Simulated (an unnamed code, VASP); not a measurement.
**CaF2: VASP beside the unnamed code**

```
Ca F
1.0
     0.00000    2.78482    2.78482
     2.78482    0.00000    2.78482
     2.78482    2.78482    0.00000
Ca F
1 2
Direct
  0.00000 0.00000 0.00000
  0.25000 0.25000 0.25000
  0.75000 0.75000 0.75000
```

Change from the starting cell: volume scaled by 1.06, crystal datasets.

Alike in both runs: task electric field gradients; functional PBEsol; k mesh 8 × 8 × 8; occupations fermi-dirac, width 0.02 eV; no spin polarisation.

```csv
,VASP,unnamed code
version,VASP 6.6.1,unnamed code
potentials or method,"VASP PAW PBE potentials, release 64 (Ca_sv, F), cutoff 520 eV","all-electron PAW with datasets made for the crystal, scalar-relativistic"
```

VASP gave:

* gap on the k mesh at the Fermi level (eV): 6.77
* pressure (GPa): -5.7

Estimate the unnamed code's values.

gap on the k mesh at the Fermi level (eV): 6.78; pressure (GPa): -5.9.

VASP's potentials were made for PBE, not for PBEsol. The unnamed code ran all-electron here, and VASP with PAW potentials.

Time and hardware:

- unnamed code: 3.9 s of wall time on 1 thread of an Arm Neoverse V1, started by `dft run input.yaml --threads 1 --pin off --max-ram 6144MiB --backend cpu --events-out ev --progress --plain --runs-dir out`.

Each run was timed once on a shared host, so it is rough. A time includes anything else that the run computed. The unnamed code was a development build.
